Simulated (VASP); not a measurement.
# MnPt2: single point with PBE

The system is MnPt2.

```
Mn Pt
1.0
     5.13067    0.00000    0.00000
     0.00000    5.13067    0.00000
     0.00000    0.00000    5.13067
Mn Pt
2 4
Direct
  0.00000 0.00000 0.00000
  0.50000 0.50000 0.50000
  0.25000 0.25000 0.25000
  0.25000 0.75000 0.75000
  0.75000 0.75000 0.25000
  0.75000 0.25000 0.75000
```

```
Program                : VASP 6.6.1
Task                   : single point
Functional             : PBE
Potentials or basis    : VASP PAW PBE potentials, release 64 (Mn_pv, Pt)
Cutoff                 : 520 eV
k mesh                 : 4 × 4 × 4
Occupations            : gaussian, width 0.1 eV
Spin                   : no spin polarisation
Dipole correction      : no
Further INCAR settings : ALGO = Normal; EDIFF = 1e-06; NBANDS = 42
```

```json
{"Pressure": "0.3 GPa", "Band gap on the k mesh": "zero (bands 33 and 34 overlap by 0.86 eV)"}
```

Levels at points of the mesh, in eV from the Fermi level:
```csv
k point,band 30,band 31,band 32,band 33,band 34,band 35,band 36,band 37
"(0.00, 0.00, 0.00)",-0.88,-0.88,-0.88,0.13,0.56,0.56,0.56,1.44
"(0.50, 0.00, 0.00)",-0.31,-0.19,-0.19,0.34,0.34,0.49,0.49,0.61
"(0.50, 0.50, 0.00)",-1.02,-0.27,-0.27,-0.12,-0.12,0.64,0.64,0.65
"(0.50, 0.50, 0.50)",-0.97,-0.97,-0.94,-0.04,-0.04,-0.04,0.33,0.72
```

It took 71 s on 1 thread of Intel(R) Xeon(R) Platinum 8375C CPU @ 2.90GHz (Ice Lake), on a shared host, peak memory 0.26 GiB.

Caveat: spin-orbit coupling is left out, which moves the levels of the heavy elements; the run has no spin polarisation. Spin polarisation is off, so any magnetic state and its effect on volume and gap are missing.
